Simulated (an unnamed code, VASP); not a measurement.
# One calculation of SnO, two programs

```
Sn O
1.0
     3.80200    0.00000    0.00000
     0.00000    3.80200    0.00000
     0.00000    0.00000    4.83600
Sn O
2 2
Direct
  0.02232 0.47768 0.23850
  0.50000 0.00000 0.76150
  0.00000 0.00000 0.00000
  0.50000 0.50000 0.00000
```

Alike in both runs: task single point; functional PBE; dispersion D3(BJ); k mesh 12 × 12 × 10; occupations gaussian, width 0.15 eV; no spin polarisation.

|  | VASP | unnamed code |
| --- | --- | --- |
| version | VASP 6.6.1 | unnamed code |
| potentials or method | VASP PAW PBE potentials, release 64 (Sn_d, O) | scalar-relativistic, plane waves, PAW |
| plane-wave cutoff (eV) | 520 | 420 |
| valence electrons in the cell | 40 | 40 |

|  | VASP | unnamed code | unnamed code less VASP |
| --- | --- | --- | --- |
| gap on the k mesh at the Fermi level (eV) | none | none | - |
| pressure (GPa) | 2.7 | 2.4 | -0.25 |
| traceless stress, the component that is largest in VASP (GPa) | 1.20 | 1.15 | -0.047 |
| rms of the force components (eV/Å) | 0.310 | 0.280 | -0.0294 |

Atom by atom the forces differ by 0.036 eV/Å (rms over components). A gap of «none» marks a metal or a gap that the smearing closes.

How long it took:

- unnamed code: 16 s of wall time on 2 threads of an AMD EPYC 9R45 (Zen 5), started by `dft run input.yaml --threads 2 --pin off --max-ram 5120MiB --backend cpu --events-out ev --progress --plain --runs-dir out`.

Each run was timed once on a shared host, so it is rough. A time includes anything else that the run computed. The unnamed code was a development build. These times show the scale of the cost.
